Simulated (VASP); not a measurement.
# ZnSiRu (P4/nmm) in VASP: single point with r2SCAN

Aim: the single point of ZnSiRu with r2SCAN.

Program: VASP 6.6.1. These are calculated values, not measurements. Logs are shortened: lines on timing, memory, paths and dates and some standing lists are left out, and cuts for length are marked.

## 1. The cell of the first run

Symmetry: P4/nmm, No. 129, tetragonal system. The conventional cell has a = 3.834 Å, b = 3.834 Å, c = 6.128 Å, α = 90.00°, β = 90.00°, γ = 90.00°. Si (site symmetry 4mm) has 4 Ru at 2.20 Å and 4 Zn at 2.85 Å within 2.9 Å. Within 2.9 Å of Ru (site symmetry -4m2) lie 4 Si at 2.20 Å and 4 Ru at 2.71 Å and 4 Zn at 2.75 Å. Within 3.6 Å of Zn (site symmetry 4mm) lie 4 Ru at 2.75 Å and 6 Si at 2.85 to 3.09 Å and 4 Zn at 3.49 Å.

## 2. Single point, r2SCAN

Contents of POSCAR:

```
ZnSiRu
1.0
    3.8340180000      0.0000000000      0.0000000000
    0.0000000000      3.8340180000      0.0000000000
    0.0000000000      0.0000000000      6.1281970000
Si Ru Zn
2 2 2
Direct
    0.2500000000      0.2500000000      0.1750000000
    0.7500000000      0.7500000000      0.8250000000
    0.7500000000      0.2500000000      0.0000000000
    0.2500000000      0.7500000000      0.0000000000
    0.2500000000      0.2500000000      0.6790000000
    0.7500000000      0.7500000000      0.3210000000
```

Contents of INCAR.step1:

```
PREC = Accurate
ENCUT = 550
ISMEAR = -1
SIGMA = 0.1448
LREAL = False
LASPH = True
NELM = 120
NBANDS = 39
GGA = PE
ALGO = Normal
EDIFF = 1E-5
LWAVE = True
LCHARG = False
GGA_COMPAT = False
```

Contents of INCAR.step2:

```
PREC = Accurate
ENCUT = 550
EDIFF = 1E-6
ISMEAR = -1
SIGMA = 0.1448
LREAL = False
LASPH = True
NELM = 120
ALGO = Normal
ISIF = 2
LWAVE = False
LCHARG = False
METAGGA = R2SCAN
LMIXTAU = True
NBANDS = 39
ISTART = 1
GGA_COMPAT = False
```

Contents of KPOINTS:

```
regular mesh
0
Gamma
  9 9 6
```

Potentials or basis: VASP PAW PBE potentials, release 64 (Si, Ru_pv, Zn).

Launch:

```
> cat potpaw_PBE.64/Si/POTCAR potpaw_PBE.64/Ru_pv/POTCAR potpaw_PBE.64/Zn/POTCAR > POTCAR
> cp INCAR.step1 INCAR
> mpirun -np 1 vasp_std > vasp.out
> cp INCAR.step2 INCAR
> mpirun -np 1 vasp_std > vasp.out
```

OUTCAR:

```text
PREC = Accurate
   ENCUT = 550
   EDIFF = 1E-6
   ISMEAR = -1
   LREAL = False
   LASPH = True
   NELM = 120
   ISIF = 2
   METAGGA = R2SCAN
   ISTART = 1

 ion  position               nearest neighbor table
   1  0.250  0.250  0.175-   3 2.20   4 2.20   4 2.20   3 2.20   6 2.85   6 2.85   6 2.85   6 2.85
                             5 3.04   5 3.09
   2  0.750  0.750  0.825-   3 2.20   4 2.20   3 2.20   4 2.20   5 2.85   5 2.85   5 2.85   5 2.85
                             6 3.04   6 3.09
   3  0.750  0.250  0.000-   1 2.20   2 2.20   2 2.20   1 2.20   4 2.71   4 2.71   4 2.71   4 2.71
                             5 2.75   6 2.75   5 2.75   6 2.75
   4  0.250  0.750  0.000-   1 2.20   2 2.20   1 2.20   2 2.20   3 2.71   3 2.71   3 2.71   3 2.71
                             5 2.75   6 2.75   6 2.75   5 2.75
   5  0.250  0.250  0.679-   3 2.75   4 2.75   4 2.75   3 2.75   2 2.85   2 2.85   2 2.85   2 2.85
                             1 3.04   1 3.09
   6  0.750  0.750  0.321-   3 2.75   4 2.75   3 2.75   4 2.75   1 2.85   1 2.85   1 2.85   1 2.85
                             2 3.04   2 3.09

  LATTYP: Found a simple tetragonal cell.
 ALAT       =     3.8340180000
 C/A-ratio  =     1.5983746034

  Lattice vectors:

 A1 = (   3.8340180000,   0.0000000000,   0.0000000000)
 A2 = (   0.0000000000,   3.8340180000,   0.0000000000)
 A3 = (   0.0000000000,   0.0000000000,   6.1281970000)

Analysis of symmetry for initial positions (statically):
=====================================================================
 Subroutine PRICEL returns:
 Original cell was already a primitive cell.

 Routine SETGRP: Setting up the symmetry group for a
 simple tetragonal supercell.

 Subroutine GETGRP returns: Found 16 space group operations
 (whereof  4 operations were pure point group operations)
 out of a pool of 16 trial point group operations.

The static configuration has the point symmetry C_2h.
 The point group associated with its full space group is D_4h.

Analysis of symmetry for dynamics (positions and initial velocities):
=====================================================================
 Subroutine PRICEL returns:
 Original cell was already a primitive cell.

 Routine SETGRP: Setting up the symmetry group for a
 simple tetragonal supercell.

 Subroutine GETGRP returns: Found 16 space group operations
 (whereof  4 operations were pure point group operations)
 out of a pool of 16 trial point group operations.

The dynamic configuration has the point symmetry C_2h.
 The point group associated with its full space group is D_4h.

 Subroutine INISYM returns: Found 16 space group operations
 (whereof  4 operations are pure point group operations),
 and found     1 'primitive' translations

----------------------------------------------------------------------------------------

                                     Primitive cell

  volume of cell :      90.0826

  direct lattice vectors                    reciprocal lattice vectors
     3.834018000  0.000000000  0.000000000     0.260822980  0.000000000  0.000000000
     0.000000000  3.834018000  0.000000000     0.000000000  0.260822980  0.000000000
     0.000000000  0.000000000  6.128197000     0.000000000  0.000000000  0.163180133

  length of vectors
     3.834018000  3.834018000  6.128197000     0.260822980  0.260822980  0.163180133

  position of ions in fractional coordinates (direct lattice)
     0.250000000  0.250000000  0.175000000
     0.750000000  0.750000000  0.825000000
     0.750000000  0.250000000  0.000000000
     0.250000000  0.750000000  0.000000000
     0.250000000  0.250000000  0.679000000
     0.750000000  0.750000000  0.321000000

  ion indices of the primitive-cell ions
   primitive index   ion index
                 1           1
                 2           2
                 3           3
                 4           4
                 5           5
                 6           6

----------------------------------------------------------------------------------------

 KPOINTS: regular mesh

Automatic generation of k-mesh.
 Grid dimensions read from file:
 generate k-points for:    9    9    6

 Generating k-lattice:

  Cartesian coordinates                     Fractional coordinates (reciprocal lattice)
     0.028980331  0.000000000  0.000000000     0.111111111  0.000000000  0.000000000
     0.000000000  0.028980331  0.000000000     0.000000000  0.111111111  0.000000000
     0.000000000  0.000000000  0.027196689     0.000000000  0.000000000  0.166666667

  Length of vectors
     0.028980331  0.028980331  0.027196689

  Shift w.r.t. Gamma in fractional coordinates (k-lattice)
     0.000000000  0.000000000  0.000000000

 Subroutine IBZKPT returns following result:
 ===========================================

 Found     60 irreducible k-points:

 Following reciprocal coordinates:
            Coordinates               Weight
  0.000000  0.000000  0.000000      1.000000
  0.111111  0.000000  0.000000      4.000000
  0.222222  0.000000  0.000000      4.000000
  0.333333  0.000000  0.000000      4.000000
  0.444444  0.000000  0.000000      4.000000
  0.111111  0.111111  0.000000      4.000000
[... 16 lines left out ...]
  0.333333  0.111111  0.166667     16.000000
  0.444444  0.111111  0.166667     16.000000
 [... further k-points ...]
   k-points           NKPTS =     60   k-points in BZ     NKDIM =     60   number of bands    NBANDS=     39
   number of dos      NEDOS =    301   number of ions     NIONS =      6
   total plane-waves  NPLWV =  43200
   dimension x,y,z NGX =    30 NGY =   30 NGZ =   48
   dimension x,y,z NGXF=    60 NGYF=   60 NGZF=   96
   ions per type =               2   2   2
   NGX,Y,Z   is equivalent  to a cutoff of  13.01, 13.01, 13.02 a.u.
   NGXF,Y,Z  is equivalent  to a cutoff of  26.02, 26.02, 26.04 a.u.
 SYSTEM =  unknown system
   PREC   = accura    normal or accurate (medium, high low for compatibility)
   ISTART =      1    job   : 0-new  1-cont  2-samecut
   ICHARG =      0    charge: 1-file 2-atom 10-const
   ISPIN  =      1    spin polarized calculation?
   LNONCOLLINEAR =      F non collinear calculations
   LSORBIT =      F    spin-orbit coupling
   LASPH  =      T    aspherical Exc in radial PAW
   ENCUT  =  550.0 eV  40.42 Ry    6.36 a.u.   7.33  7.33 11.72*2*pi/ulx,y,z
   NELM   =    120;   NELMIN=  2; NELMDL=  0     # of ELM steps
   EDIFF  = 0.1E-05   stopping-criterion for ELM
   LREAL  =      F    real-space projection
   EDIFFG = 0.1E-04   stopping-criterion for IOM
   NSW    =      0    number of steps for IOM
   IBRION =     -1    ionic relax: 0-MD 1-quasi-New 2-CG
   NFREE  =      0    steps in history (QN), initial steepest desc. (CG)
   ISIF   =      2    stress and relaxation
   ISYM   =      2    0-nonsym 1-usesym 2-fastsym
   POTIM  = 0.5000    time-step for ionic-motion
   TEBEG  =    0.0;   TEEND  =   0.0 temperature during run
   PSTRESS=    0.0 pullay stress
   NELECT =      60.0000    total number of electrons
   NUPDOWN=      -1.0000    fix difference up-down
   EMIN   =  10.00;   EMAX   =-10.00  energy-range for DOS
   EFERMI =   0.00;   METHOD = LEGACY
   ISMEAR =    -1;   SIGMA  =   0.14  broadening in eV -4-tet -1-fermi 0-gaus
   EFERMI_NEDOS =   21; number of points for ismear=-14 and -15
   IALGO  =     38    algorithm
   IMIX   =      4    mixing-type and parameters
     AMIX     =   0.40;   BMIX     =  1.00
     AMIX_MAG =   1.60;   BMIX_MAG =  1.00
  volume/ion in A,a.u.               =      15.01       101.32
  Fermi-wavevector in a.u.,A,eV,Ry     =   1.429700  2.701741 27.810880  2.044042
  Thomas-Fermi vector in A             =   2.549625
   LORBIT       =      0    0 simple, 1 ext, 2 COOP (PROOUT), +10 PAW based schemes
   METAGGA = R2SCAN    functional components
   LHFCALC =     F    Hartree Fock is set to
   AEXX    =    0.0000 exact exchange contribution
   IVDW    =     0    specifies the selected vdW correction
   LEPSILON=     F    determine dielectric tensor
   LRPA    =     F    only Hartree local field effects (RPA)
 non-spin polarized calculation
  energy-cutoff  :      550.00
  volume of cell :       90.08
 maximum number of plane-waves:      2672
 NGX is ok and might be reduce to    30

 number of electron      60.0000003 magnetization

 Free energy of the ion-electron system (eV)
  ---------------------------------------------------
  ext. energy  EPLUGINS =         0.00000000
  ---------------------------------------------------
  free energy    TOTEN  =       -85.24068834 eV

  energy without entropy =      -85.12087408  energy(sigma->0) =      -85.18078121

 E-fermi :   7.5069     XC(G=0): -12.5845

 val. band max:        7.4838249640   @ k =   0.4444   0.3333   0.5000
 cond. band min:       7.5276607406   @ k =   0.2222   0.0000   0.3333
 fundamental gap:      0.0438357766
 Fermi energy:         7.5068769176

 k-point     1 :       0.0000    0.0000    0.0000
  band No.  band energies     occupation
      1     -36.6672      2.00000
      2     -36.6672      2.00000
      3     -36.2486      2.00000
      4     -36.1124      2.00000
      5     -36.1124      2.00000
      6     -36.0969      2.00000
[... 31 lines left out ...]
     38      13.9792      0.00000
     39      14.3413      0.00000

 k-point     2 :       0.1111    0.0000    0.0000
  band No.  band energies     occupation
      1     -36.6533      2.00000
      2     -36.6510      2.00000
      3     -36.2438      2.00000
      4     -36.1323      2.00000
      5     -36.1297      2.00000
      6     -36.1011      2.00000
[... 31 lines left out ...]
     38      14.1872      0.00000
     39      14.6802      0.00000

 k-point     3 :       0.2222    0.0000    0.0000
  band No.  band energies     occupation
      1     -36.6123      2.00000
      2     -36.6042      2.00000
      3     -36.2299      2.00000
      4     -36.1880      2.00000
      5     -36.1792      2.00000
      6     -36.1135      2.00000
[... 832 lines left out ...]
 k-point    23 :       0.3333    0.1111    0.1667
  band No.  band energies     occupation
      1     -36.6358      2.00000
      2     -36.4273      2.00000
      3     -36.3786      2.00000
      4     -36.2063      2.00000
      5     -36.1644      2.00000
      6     -36.1345      2.00000
[... 31 lines left out ...]
     38      14.5720      0.00000
     39      15.3269      0.00000

 k-point    24 :       0.4444    0.1111    0.1667
  band No.  band energies     occupation
      1     -36.5692      2.00000
      2     -36.4800      2.00000
      3     -36.3298      2.00000
      4     -36.2383      2.00000
      5     -36.1825      2.00000
      6     -36.1576      2.00000
[... 31 lines left out ...]
     38      14.8311      0.00000
     39      15.2902      0.00000

 [... further k-points ...]
[... 5 lines left out ...]
  --------------------------------------------------------------------------------------
  -------------------------------------------------------------------------------------
  Total       20.8680858     20.8680858      4.2792960      0.0000000     -0.0000000      0.0000000
  in kB      371.1523226    371.1523226     76.1100305      0.0000000     -0.0000000      0.0000000
  external PRESSURE =     272.8048919 kB  Pullay stress =       0.0000000 kB

 VOLUME and BASIS-vectors are now :
 -----------------------------------------------------------------------------
  energy-cutoff  :      550.00
  volume of cell :       90.08
      direct lattice vectors                 reciprocal lattice vectors
     3.834018000  0.000000000  0.000000000     0.260822980  0.000000000  0.000000000
     0.000000000  3.834018000  0.000000000     0.000000000  0.260822980  0.000000000
     0.000000000  0.000000000  6.128197000     0.000000000  0.000000000  0.163180133

 POSITION                                       TOTAL-FORCE (eV/Angst)
 -----------------------------------------------------------------------------------
      0.95850      0.95850      1.07243         0.000000     -0.000000      5.361370
      2.87551      2.87551      5.05576         0.000000     -0.000000     -5.361370
      2.87551      0.95850      0.00000        -0.000000     -0.000000     -0.000000
      0.95850      2.87551      0.00000         0.000000     -0.000000     -0.000000
      0.95850      0.95850      4.16105        -0.000000      0.000000     -0.814719
      2.87551      2.87551      1.96715        -0.000000      0.000000      0.814719
 -----------------------------------------------------------------------------------
    total drift:                                0.000000      0.000000     -0.000000

  FREE ENERGIE OF THE ION-ELECTRON SYSTEM (eV)
  ---------------------------------------------------
  free  energy   TOTEN  =       -85.2406883406 eV

  energy  without entropy=      -85.1208740830  energy(sigma->0) =      -85.18078121
```

Wall time 22 min (1 thread of Intel Xeon 8259CL, shared host); peak memory 0.35 GiB.

What came out:

```
Free energy            : -85.2407 eV
Pressure               : 27.3 GPa
Largest force          : 5.361 eV/Å
Band gap on the k mesh : zero (bands 30 and 31 overlap by 1.29 eV)
```

Forces on the atoms (eV/Å):
```
Si   0.000  0.000  5.361
Si   0.000  0.000 -5.361
Ru   0.000  0.000  0.000
Ru   0.000  0.000  0.000
Zn   0.000  0.000 -0.815
Zn   0.000  0.000  0.815
```

Stress tensor (GPa, compression positive):
```
37.12  0.00  0.00
 0.00 37.12  0.00
 0.00  0.00  7.61
```

Caveat: the stress differs along the axes, from 8 to 37 GPa; the PAW data sets were made with another functional, which shifts forces and pressure a little.

The gap in the log of VASP goes by the Fermi energy; the results here count the filled bands.